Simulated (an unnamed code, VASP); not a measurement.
## SiGeF6 in VASP and in the unnamed code

```
Si Ge F
1.0
     6.05018    0.00000    0.00000
     0.00000    6.05018    0.00000
     0.00000    0.00000    6.05018
Si Ge F
1 1 6
Direct
  0.50000 0.50000 0.50000
  0.00000 0.00000 0.00000
  0.69990 0.00000 0.00000
  0.30010 0.00000 0.00000
  0.00000 0.69990 0.00000
  0.00000 0.30010 0.00000
  0.00000 0.00000 0.69990
  0.00000 0.00000 0.30010
```

Alike in both runs: functional PBE; k mesh 6 × 6 × 6; occupations gaussian, width 0.1 eV; no spin polarisation.

The unnamed code relaxed the structure, and its values are those at the end. VASP's run is a single point on that final structure, the one shown.

|  | VASP | unnamed code |
| --- | --- | --- |
| version | VASP 6.6.1 | unnamed code |
| potentials or method | VASP PAW PBE potentials, release 64 (Si, Ge_d, F_h) | scalar-relativistic, plane waves, PAW |
| plane-wave cutoff (eV) | 1350 | 420 |
| valence electrons in the cell | 60 | 60 |

VASP gave:

```
gap on the k mesh at the Fermi level (eV) : none
pressure (GPa)                            : -0.2
rms of the force components (eV/Å)        : 0.011
```

Which values does the unnamed code return?

gap on the k mesh at the Fermi level (eV): none; pressure (GPa): 0.0; rms of the force components (eV/Å): 0.001.

A gap of «none» marks a metal or a gap that the smearing closes. The unnamed code's warnings: xc potential rough in thin density.

Time and hardware:

|  | VASP | unnamed code |
| --- | --- | --- |
| wall time | not given | 46 s |
| run on | 1 core | 1 thread |
| processor | Intel Xeon Platinum 8488C (Sapphire Rapids) | Intel Xeon 6975P-C (Granite Rapids) |
| launch command | `mpirun -np 1 vasp_std > vasp.out` | `dft run input.yaml --threads 1 --pin off --max-ram 2048MiB --backend cpu --events-out ev --progress --plain --runs-dir out` |

Each time is that of a single run on a host shared with other jobs, which can slow it. The unnamed code's time covers its whole relaxation, of 6 steps. The unnamed code was a development build. These times show the scale of the cost.
